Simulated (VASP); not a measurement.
# As: single point with r2SCAN+rVV10

As, a slab with vacuum:

```
CELL_PARAMETERS angstrom
3.61882 0.00000 0.00000
-1.80941 3.13399 0.00000
0.00000 0.00000 22.50000
ATOMIC_POSITIONS crystal
As 0.33333 0.66667 0.60109
As 0.00000 0.00000 0.66133
```

| Quantity | Value |
| --- | --- |
| Program | VASP 6.6.1 |
| Task | single point |
| Functional | r2SCAN |
| Dispersion | rVV10 |
| Potentials or basis | VASP PAW PBE potentials, release 64 (As_d) |
| Cutoff | 440 eV |
| k mesh | 12 × 12 × 1 |
| Occupations | gaussian, width 0.04 eV |
| Spin | no spin polarisation |
| Dipole correction | yes |
| Further INCAR settings | ALGO = Normal; EDIFF = 1e-06; NBANDS = 22 |

| Item | Value |
| --- | --- |
| Largest force | 0.075 eV/Å |
| Band gap on the k mesh | 2.08 eV (least direct gap 2.32 eV) |

Forces in eV/Å, atoms in the order of the input:
```
As   0.000  0.000 -0.075
As   0.000  0.000  0.075
```

Levels at points of the mesh, in eV from the valence-band top:
```tsv
k point	band 13	band 14	band 15	band 16	band 17	band 18
(0.00, 0.00, 0.00)	-0.20	0.00	0.00	2.35	3.83	3.83
(0.50, 0.00, 0.00)	-3.27	-1.94	-1.33	2.37	3.79	5.07
```

It took 20 min on 1 thread of Intel(R) Xeon(R) Platinum 8259CL CPU @ 2.50GHz (Skylake/Cascade Lake), with other jobs on the host, peak memory 0.84 GiB.

Caveat: the PAW data sets were made with another functional, which shifts forces and pressure a little.
